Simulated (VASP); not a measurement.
Input of a VASP 6.6.1 run:

File INCAR:

```
SYSTEM = Si11N16
PREC = Accurate ; ENCUT = 520
EDIFF = 1E-6 ; ISMEAR = -1
SIGMA = 0.01 ; LREAL = .False.
LASPH = .True. ; NELM = 120
ALGO = Normal ; ISIF = 2
LWAVE = .False. ; LCHARG = .False.
NELECT = 128.0 ; NBANDS = 81
GGA_COMPAT = .False.
```

The input KPOINTS:

```
Automatic mesh
0
Gamma
  1 1 1
  0.25 0.25 0.25
```

The input POSCAR:

```
Si11N16
1.0
    7.6633883300      0.0000000000      0.0000000000
   -3.8316941700      6.6366889800      0.0000000000
    0.0000000000      0.0000000000      5.8522780000
Si N
11 16
Direct
    0.2330641600      0.8307671000      0.3803414900
    0.3970399200      0.2350226700      0.1264375800
    0.8223628200      0.5897674200      0.1251366000
    0.1825656800      0.3975076400      0.3709077100
    0.5883809400      0.7647821500      0.3739884500
    0.7650219800      0.1771289400      0.1243785500
    0.2336765700      0.8315366000      0.8667940500
    0.8237354500      0.5874282500      0.6259584300
    0.1826003500      0.3985401700      0.8752502500
    0.5878334600      0.7635515500      0.8727791400
    0.7715095200      0.1834123500      0.6257821500
    0.3310789500      0.6646394700      0.3663284400
    0.6634047800      0.3322352200      0.1286378600
    0.9670934200      0.6757464300      0.3698430000
    0.3040317500      0.9685829200      0.1240501700
    0.6737134900      0.7052722900      0.1237994000
    0.3318442800      0.3037604300      0.3647772300
    0.0232436400      0.3372014500      0.1224284700
    0.7032739800      0.0287589500      0.3735274100
    0.3311024700      0.6651264300      0.8757119300
    0.6906468900      0.3428157300      0.6320612400
    0.9680379100      0.6782647700      0.8810543600
    0.2932561400      0.9526416500      0.6234645200
    0.6758555700      0.7079147100      0.6232118800
    0.3350839900      0.3093066600      0.8899120600
    0.0374435800      0.3239383300      0.6230862100
    0.7025110900      0.0275443400      0.8756208900
```

Potentials or basis: VASP PAW LDA potentials, release 64 (Si, N).

The run is started by

```sh
$ cat potpaw_LDA.64/Si/POTCAR potpaw_LDA.64/N/POTCAR > POTCAR
$ mpirun -np 1 vasp_std > vasp.out
```

(1) What does it give for the largest force?

## Answers

(1) 0.475 eV/Å.

Caveat: the cell carries a net charge on a neutralising background, which shifts energy and pressure.

Run time: the LDA single point behind this (27 atoms in its input) took 6.4 min of wall time on one MPI rank of Intel Xeon 8481C. The host was shared, so the time is rough.
